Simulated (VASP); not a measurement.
# Si5HS in VASP: single point with PBE

Aim: the single point of Si5HS with PBE.

Program: VASP 6.6.1. These are calculated values, not measurements. Logs are shortened: lines on timing, memory, paths and dates and some standing lists are left out, and cuts for length are marked.

**1. The cell of the first run**

The cell holds a slab with vacuum, 14 atoms: a = 3.868 Å, b = 3.868 Å, c = 32.122 Å, α = 90.00°, β = 90.00°, γ = 120.00°.

**2. Single point, PBE**

Contents of INCAR:

```
  PREC = Accurate
  ENCUT = 400
  EDIFF = 1E-6
  ISMEAR = 0
  SIGMA = 0.03
  LREAL = F
  LASPH = T
  NELM = 120
  ALGO = Normal
  ISIF = 2
  LWAVE = F
  LCHARG = T
  LDIPOL = T
  IDIPOL = 3
  DIPOL = 0.5 0.5 0.500
  GGA = PE
  LELF = T
  LVHAR = T
  LVACPOTAV = T
  NBANDS = 40
  GGA_COMPAT = F
  NELMDL = -8
```

Contents of KPOINTS:

```
Automatic mesh
0
Gamma
  9 9 1
```

Contents of POSCAR:

```
Si5HS
1.0
    3.8678262877      0.0000000000      0.0000000000
   -1.9339130936      3.3496358637      0.0000000000
    0.0000000000      0.0000000000     32.1217460230
Si S H
10 2 2
Direct
    0.0000000000      0.0000000000      0.2910800675
    0.6666670000      0.3333330000      0.3156590672
    0.6666670000      0.3333330000      0.3893960664
    0.3333330000      0.6666670000      0.4139750661
    0.3333330000      0.6666670000      0.4877120653
    0.0000000000      0.0000000000      0.5122910650
    0.0000000000      0.0000000000      0.5860249339
    0.6666670000      0.3333330000      0.6106039336
    0.6666670000      0.3333330000      0.6843409328
    0.3333330000      0.6666670000      0.7089199325
    0.3333330000      0.6666670000      0.7758527823
    0.0000000000      0.0000000000      0.2241472177
    0.6694390977      0.6666670000      0.7820790939
   -0.3361060977      0.0000000000      0.2179209061
```

Potentials or basis: VASP PAW PBE potentials, release 64 (Si, S, H).

Run with:

```
> cat potpaw_PBE.64/Si/POTCAR potpaw_PBE.64/S/POTCAR potpaw_PBE.64/H/POTCAR > POTCAR
> mpirun -np 1 vasp_std > vasp.out
```

OUTCAR:

```text
PREC = Accurate
   ENCUT = 400
   EDIFF = 1E-6
   ISMEAR = 0
   LREAL = F
   LASPH = T
   NELM = 120
   ISIF = 2
   GGA = PE
   NELMDL = -8

 ion  position               nearest neighbor table
   1  0.000  0.000  0.291-  12 2.15   2 2.37   2 2.37   2 2.37
   2  0.667  0.333  0.316-   1 2.37   1 2.37   1 2.37   3 2.37
   3  0.667  0.333  0.389-   4 2.37   4 2.37   4 2.37   2 2.37
   4  0.333  0.667  0.414-   3 2.37   3 2.37   3 2.37   5 2.37
   5  0.333  0.667  0.488-   6 2.37   6 2.37   6 2.37   4 2.37
   6  0.000  0.000  0.512-   7 2.37   5 2.37   5 2.37   5 2.37
   7  0.000  0.000  0.586-   6 2.37   8 2.37   8 2.37   8 2.37
   8  0.667  0.333  0.611-   7 2.37   7 2.37   7 2.37   9 2.37
   9  0.667  0.333  0.684-  10 2.37  10 2.37  10 2.37   8 2.37
  10  0.333  0.667  0.709-  11 2.15   9 2.37   9 2.37   9 2.37
  11  0.333  0.667  0.776-  13 1.32  10 2.15
  12  0.000  0.000  0.224-  14 1.32   1 2.15
  13  0.669  0.667  0.782-  11 1.32
  14  0.664  0.000  0.218-  12 1.32

  LATTYP: Found a hexagonal cell.
 ALAT       =     3.8678262877
 C/A-ratio  =     8.3048574661

  Lattice vectors:

 A1 = (   3.8678262877,   0.0000000000,   0.0000000000)
 A2 = (  -1.9339130936,   3.3496358637,   0.0000000000)
 A3 = (   0.0000000000,   0.0000000000,  32.1217460230)

Analysis of symmetry for initial positions (statically):
=====================================================================
 Subroutine PRICEL returns:
 Original cell was already a primitive cell.

 Routine SETGRP: Setting up the symmetry group for a
 hexagonal supercell.

 Subroutine GETGRP returns: Found  2 space group operations
 (whereof  1 operations were pure point group operations)
 out of a pool of 24 trial point group operations.

The static configuration has the point symmetry C_1 .
 The point group associated with its full space group is S_2 .

Analysis of symmetry for dynamics (positions and initial velocities):
=====================================================================
 Subroutine PRICEL returns:
 Original cell was already a primitive cell.

 Routine SETGRP: Setting up the symmetry group for a
 hexagonal supercell.

 Subroutine GETGRP returns: Found  2 space group operations
 (whereof  1 operations were pure point group operations)
 out of a pool of 24 trial point group operations.

The dynamic configuration has the point symmetry C_1 .
 The point group associated with its full space group is S_2 .

 Subroutine INISYM returns: Found  2 space group operations
 (whereof  1 operations are pure point group operations),
 and found     1 'primitive' translations

----------------------------------------------------------------------------------------

                                     Primitive cell

  volume of cell :     416.1632

  direct lattice vectors                    reciprocal lattice vectors
     3.867826288  0.000000000  0.000000000     0.258543152  0.149269953  0.000000000
    -1.933913094  3.349635864  0.000000000     0.000000000  0.298539913  0.000000000
     0.000000000  0.000000000 32.121746023     0.000000000  0.000000000  0.031131558

  length of vectors
     3.867826288  3.867826298 32.121746023     0.298539914  0.298539913  0.031131558

  position of ions in fractional coordinates (direct lattice)
     0.000000000  0.000000000  0.291080067
     0.666667000  0.333333000  0.315659067
     0.666667000  0.333333000  0.389396066
     0.333333000  0.666667000  0.413975066
     0.333333000  0.666667000  0.487712065
     0.000000000  0.000000000  0.512291065
     0.000000000  0.000000000  0.586024934
     0.666667000  0.333333000  0.610603934
     0.666667000  0.333333000  0.684340933
     0.333333000  0.666667000  0.708919933
     0.333333000  0.666667000  0.775852782
     0.000000000  0.000000000  0.224147218
     0.669439098  0.666667000  0.782079094
     0.663893902  0.000000000  0.217920906

  ion indices of the primitive-cell ions
   primitive index   ion index
                 1           1
                 2           2
                 3           3
                 4           4
                 5           5
                 6           6
                 7           7
                 8           8
                 9           9
                10          10
                11          11
                12          12
                13          13
                14          14

----------------------------------------------------------------------------------------

 KPOINTS: Automatic mesh

Automatic generation of k-mesh.
 Grid dimensions read from file:
 generate k-points for:    9    9    1

 Generating k-lattice:

  Cartesian coordinates                     Fractional coordinates (reciprocal lattice)
     0.028727017  0.016585550  0.000000000     0.111111111 -0.000000000  0.000000000
     0.000000000  0.033171101  0.000000000     0.000000000  0.111111111  0.000000000
     0.000000000  0.000000000  0.031131558     0.000000000  0.000000000  1.000000000

  Length of vectors
     0.033171102  0.033171101  0.031131558

  Shift w.r.t. Gamma in fractional coordinates (k-lattice)
     0.000000000  0.000000000  0.000000000

 Subroutine IBZKPT returns following result:
 ===========================================

 Found     41 irreducible k-points:

 Following reciprocal coordinates:
            Coordinates               Weight
  0.000000  0.000000  0.000000      1.000000
  0.111111  0.000000  0.000000      2.000000
  0.000000  0.111111  0.000000      2.000000
 -0.111111  0.111111  0.000000      2.000000
  0.222222  0.000000  0.000000      2.000000
  0.000000  0.222222  0.000000      2.000000
[... 16 lines left out ...]
  0.333333  0.111111  0.000000      2.000000
 -0.111111  0.444444  0.000000      2.000000
 [... further k-points ...]
   k-points           NKPTS =     41   k-points in BZ     NKDIM =     41   number of bands    NBANDS=     40
   number of dos      NEDOS =    301   number of ions     NIONS =     14
   total plane-waves  NPLWV = 164640
   dimension x,y,z NGX =    28 NGY =   28 NGZ =  210
   dimension x,y,z NGXF=    56 NGYF=   56 NGZF=  420
   ions per type =              10   2   2
   NGX,Y,Z   is equivalent  to a cutoff of  12.03, 12.03, 10.87 a.u.
   NGXF,Y,Z  is equivalent  to a cutoff of  24.07, 24.07, 21.74 a.u.
 SYSTEM =  unknown system
   PREC   = accura    normal or accurate (medium, high low for compatibility)
   ISTART =      0    job   : 0-new  1-cont  2-samecut
   ICHARG =      2    charge: 1-file 2-atom 10-const
   ISPIN  =      1    spin polarized calculation?
   LNONCOLLINEAR =      F non collinear calculations
   LSORBIT =      F    spin-orbit coupling
   LASPH  =      T    aspherical Exc in radial PAW
   ENCUT  =  400.0 eV  29.40 Ry    5.42 a.u.   6.31  6.31 52.38*2*pi/ulx,y,z
   NELM   =    120;   NELMIN=  2; NELMDL= -8     # of ELM steps
   EDIFF  = 0.1E-05   stopping-criterion for ELM
   LREAL  =      F    real-space projection
   EDIFFG = 0.1E-04   stopping-criterion for IOM
   NSW    =      0    number of steps for IOM
   IBRION =     -1    ionic relax: 0-MD 1-quasi-New 2-CG
   NFREE  =      0    steps in history (QN), initial steepest desc. (CG)
   ISIF   =      2    stress and relaxation
   ISYM   =      2    0-nonsym 1-usesym 2-fastsym
   POTIM  = 0.5000    time-step for ionic-motion
   TEBEG  =    0.0;   TEEND  =   0.0 temperature during run
   PSTRESS=    0.0 pullay stress
   NELECT =      54.0000    total number of electrons
   NUPDOWN=      -1.0000    fix difference up-down
   EMIN   =  10.00;   EMAX   =-10.00  energy-range for DOS
   EFERMI =   0.00;   METHOD = LEGACY
   ISMEAR =     0;   SIGMA  =   0.03  broadening in eV -4-tet -1-fermi 0-gaus
   EFERMI_NEDOS =   21; number of points for ismear=-14 and -15
   IALGO  =     38    algorithm
   IMIX   =      4    mixing-type and parameters
     AMIX     =   0.40;   BMIX     =  1.00
     AMIX_MAG =   1.60;   BMIX_MAG =  1.00
  volume/ion in A,a.u.               =      29.73       200.60
  Fermi-wavevector in a.u.,A,eV,Ry     =   0.828803  1.566211  9.346047  0.686915
  Thomas-Fermi vector in A             =   1.941242
   LORBIT       =      0    0 simple, 1 ext, 2 COOP (PROOUT), +10 PAW based schemes
   GGA     = PE    functional components
   LHFCALC =     F    Hartree Fock is set to
   AEXX    =    0.0000 exact exchange contribution
   IVDW    =     0    specifies the selected vdW correction
   LEPSILON=     F    determine dielectric tensor
   LRPA    =     F    only Hartree local field effects (RPA)
 non-spin polarized calculation
 Gauss-broadening in eV      SIGMA  =   0.03
  energy-cutoff  :      400.00
  volume of cell :      416.16
 maximum number of plane-waves:      7593
 NGX is ok and might be reduce to    28
   NGX = 13   NGY = 13   NGZ =105

 number of electron      54.0000003 magnetization

 dipolmoment           0.000000      0.000000     -0.000421 electrons x Angstroem

 Free energy of the ion-electron system (eV)
  ---------------------------------------------------
  ext. energy  EPLUGINS =         0.00000000
  ---------------------------------------------------
  free energy    TOTEN  =       -70.18965349 eV

  energy without entropy =      -70.18965349  energy(sigma->0) =      -70.18965349

 E-fermi :   1.5469     XC(G=0):  -6.0946

 val. band max:        1.3775009783   @ k =   0.0000   0.0000   0.0000
 cond. band min:       2.0128706347   @ k =   0.0000   0.4444   0.0000
 fundamental gap:      0.6353696565
 Fermi energy:         1.5468827464

 k-point     1 :       0.0000    0.0000    0.0000
  band No.  band energies     occupation
      1     -12.8952      2.00000
      2     -12.8893      2.00000
      3     -10.4868      2.00000
      4     -10.1290      2.00000
      5      -9.5914      2.00000
      6      -8.9929      2.00000
[... 997 lines left out ...]
     38       4.8476      0.00000
     39       5.1872      0.00000

 [... further k-points ...]

 [bands above 39 left out]

------------------------ aborting loop because EDIFF is reached ----------------------------------------

  FORCE on cell =-STRESS in cart. coord.  units (eV):
  Direction    XX          YY          ZZ          XY          YZ          ZX
  --------------------------------------------------------------------------------------
  -------------------------------------------------------------------------------------
  Total        3.2654944      0.8023547      0.8929810     -0.0117063     -0.6893200     -0.4401509
  in kB       12.5717525      3.0889671      3.4378673     -0.0450680     -2.6537975     -1.6945268
  external PRESSURE =       6.3661956 kB  Pullay stress =       0.0000000 kB

 VOLUME and BASIS-vectors are now :
 -----------------------------------------------------------------------------
  energy-cutoff  :      400.00
  volume of cell :      416.16
      direct lattice vectors                 reciprocal lattice vectors
     3.867826288  0.000000000  0.000000000     0.258543152  0.149269953  0.000000000
    -1.933913094  3.349635864  0.000000000     0.000000000  0.298539913  0.000000000
     0.000000000  0.000000000 32.121746023     0.000000000  0.000000000  0.031131558

 POSITION                                       TOTAL-FORCE (eV/Angst)
 -----------------------------------------------------------------------------------
      0.00000      0.00000      9.35000        -0.191574     -0.056917      0.304911
      1.93392      1.11654     10.13952         0.053056      0.035062     -0.022784
      1.93392      1.11654     12.50808        -0.027104     -0.056636     -0.000030
     -0.00000      2.23309     13.29760         0.005086      0.012357      0.007228
     -0.00000      2.23309     15.66616        -0.005916     -0.011533     -0.000832
      0.00000      0.00000     16.45568         0.005916      0.011533      0.000832
      0.00000      0.00000     18.82414        -0.005086     -0.012357     -0.007228
      1.93392      1.11654     19.61366         0.027104      0.056636      0.000030
      1.93392      1.11654     21.98223        -0.053056     -0.035062      0.022784
     -0.00000      2.23309     22.77175         0.191574      0.056917     -0.304911
     -0.00000      2.23309     24.92175        -1.153977     -0.109977      0.206352
      0.00000      0.00000      7.20000         1.153977      0.109977     -0.206352
      1.30000      2.23309     25.12175         0.987543      0.031330      0.070166
      2.56783      0.00000      7.00000        -0.987543     -0.031330     -0.070166
 -----------------------------------------------------------------------------------
    total drift:                               -0.000582      0.000329     -0.019993

  FREE ENERGIE OF THE ION-ELECTRON SYSTEM (eV)
  ---------------------------------------------------
  free  energy   TOTEN  =       -70.1896534892 eV

  energy  without entropy=      -70.1896534892  energy(sigma->0) =      -70.18965349

 vacuum level on the upper side and lower side of the slab         6.230         6.235
```

Run time: 19 min. Hardware: 1 thread of Intel Xeon Platinum 8259CL at 2.50GHz (Skylake/Cascade Lake), shared host; peak memory 0.64 GiB.

Results:

```
Free energy            : -70.1897 eV
Largest force          : 1.177 eV/Å
Band gap on the k mesh : 0.64 eV (least direct gap 1.30 eV)
```

Forces in eV/Å, atoms in the order of the input:
```
Si  -0.192 -0.057  0.305
Si   0.053  0.035 -0.023
Si  -0.027 -0.057  0.000
Si   0.005  0.012  0.007
Si  -0.006 -0.012 -0.001
Si   0.006  0.012  0.001
Si  -0.005 -0.012 -0.007
Si   0.027  0.057  0.000
Si  -0.053 -0.035  0.023
Si   0.192  0.057 -0.305
S   -1.154 -0.110  0.206
S    1.154  0.110 -0.206
H    0.988  0.031  0.070
H   -0.988 -0.031 -0.070
```
